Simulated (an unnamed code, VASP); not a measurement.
B in VASP and in the unnamed code

```xyz
8
Lattice="3.6352 -0.0458 -0.0386 -0.0458 3.6213 -0.0001 -0.0386 -0.0001 3.5886" Properties=species:S:1:pos:R:3 pbc="T T T"
B     1.6455    1.6799    1.6806
B    -0.1188    0.1150    0.1067
B     0.8431    0.1767    1.8106
B     1.8249    0.8120   -0.1357
B     1.9390    2.7068    0.0339
B     2.7532    3.4863    1.7571
B    -0.0849    1.7605    2.7294
B     0.0291    1.8224    0.8921
```

Change from the starting cell: beta-tungsten (A15) type (Pm-3n, No. 223); cell x1, atoms moved at random (sigma 0.1 Å) and cell strained at random (1.5 %), then relaxed without symmetry.

Alike in both runs: task relaxation of cell and atoms; functional PBE; k mesh 6 × 6 × 6; occupations gaussian, width 0.1 eV; no spin polarisation.

|  | VASP | unnamed code |
| --- | --- | --- |
| version | VASP 6.6.1 | unnamed code |
| potentials or method | VASP PAW PBE potentials, release 64 (B) | scalar-relativistic, plane waves, PAW |
| plane-wave cutoff (eV) | 600 | 420 |
| valence electrons in the cell | 24 | 24 |

The unnamed code gave:

```
gap on the k mesh at the Fermi level, each at its own relaxed structure (eV)  : none
relaxed volume (Å³/atom)                                                      : 7.01
relaxed length of the cell vector where the two differ most in proportion (Å) : 3.254
```

Question: Estimate VASP's values.

Answer: gap on the k mesh at the Fermi level, each at its own relaxed structure (eV): none; relaxed volume (Å³/atom): 6.87; relaxed length of the cell vector where the two differ most in proportion (Å): 3.089.

A gap of «none» marks a metal or a gap that the smearing closes. One of these differences is far larger than is usual between the two programs; its cause wasn't traced.

Noted on VASP's run: the volume moved by over 15 %.
